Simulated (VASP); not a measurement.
Wanted: the native input for a VASP 6.6.1 run.

| Quantity | Value |
| --- | --- |
| Task | relaxation of cell and atoms |
| Functional | revPBE |
| Dispersion | D3(BJ) |
| Potentials or basis | VASP PAW PBE potentials, release 64 (Ni, Si) |
| Cutoff | 600 eV |
| k mesh | 6 × 7 × 4 |
| Occupations | fermi-dirac, width 0.05 eV |
| Spin | collinear spin, ferromagnetic start |
| Starting moments | [1.0, 1.0, 1.0, 1.0, 1.0, 1.0, 1.0, 1.0, 0.0, 0.0, 0.0, 0.0] μB |
| Dipole correction | no |
| Further INCAR settings | ALGO = Normal; EDIFF = 1e-07; IBRION = 2; EDIFFG = -0.01; NSW = 60; ISIF = 3 |

The structure of SiNi2 lies in POSCAR:

```
SiNi2
1.0
    4.9900000000      0.0000000000      0.0000000000
    0.0000000000      3.7200000000      0.0000000000
    0.0000000000      0.0000000000      7.0300000000
Ni Si
8 4
Direct
    0.3250000000      0.7500000000      0.9370000000
    0.6750000000      0.2500000000      0.0630000000
    0.1750000000      0.2500000000      0.4370000000
    0.8250000000      0.7500000000      0.5630000000
    0.4580000000      0.7500000000      0.2970000000
    0.5420000000      0.2500000000      0.7030000000
    0.0420000000      0.2500000000      0.7970000000
    0.9580000000      0.7500000000      0.2030000000
    0.7860000000      0.7500000000      0.8860000000
    0.2140000000      0.2500000000      0.1140000000
    0.7140000000      0.2500000000      0.3860000000
    0.2860000000      0.7500000000      0.6140000000
```

The input as run:

INCAR

```
SYSTEM = SiNi2
  PREC = Accurate
  ENCUT = 600
  EDIFF = 1E-7
  ISMEAR = -1
  SIGMA = 0.05
  LREAL = .False.
  LASPH = .True.
  NELM = 150
  ALGO = Normal
  ISIF = 3
  LWAVE = .False.
  LCHARG = .False.
  ISPIN = 2
  MAGMOM = 1 1 1 1 1 1 1 1 0 0 0 0
  LORBIT = 11
  LMAXMIX = 4
  GGA = RE
  IVDW = 12
  IBRION = 2
  NSW = 60
  EDIFFG = -0.01
  KPAR = 4
```

KPOINTS

```
regular mesh
0
Gamma
  6 7 4
  0 0 0
```

Potentials or basis: VASP PAW PBE potentials, release 64 (Ni, Si).

The run is started by

```bash
$ cat potpaw_PBE.64/Ni/POTCAR potpaw_PBE.64/Si/POTCAR > POTCAR
$ mpirun -np 4 vasp_std > vasp.out
```

It gave:

The relaxed volume is 10.41 Å³/atom. The relaxed cell is a = 4.858 Å, b = 3.690 Å, c = 6.972 Å, α = 90.00°, β = 90.00°, γ = 90.00°. The space group after relaxing (to 0.1 Å) is Pnma (No. 62) and the energy gained by relaxing is 15.7 meV/atom. The ionic steps are 14. The pressure after relaxing is -0.1 GPa, the largest force after relaxing is 0.008 eV/Å and the band gap on the k mesh is zero (filled and empty bands overlap). The net moment is 0.00 μB per cell. The valence electrons inside the program's atomic spheres are Ni 9.64, 9.56 (each value once); Si 1.65 and the dispersion energy per atom is -1.010 eV.

Caveat: the dispersion term is far too large for a dense solid, which distorts pressure and volume; the moments typed at the start vanished in this run; the PAW data sets were made with another functional, which shifts forces and pressure a little.

It took 48 min on 4 MPI ranks on Intel(R) Xeon(R) Platinum 8559C (Emerald Rapids), with other jobs on the host, peak memory 0.76 GiB a rank.
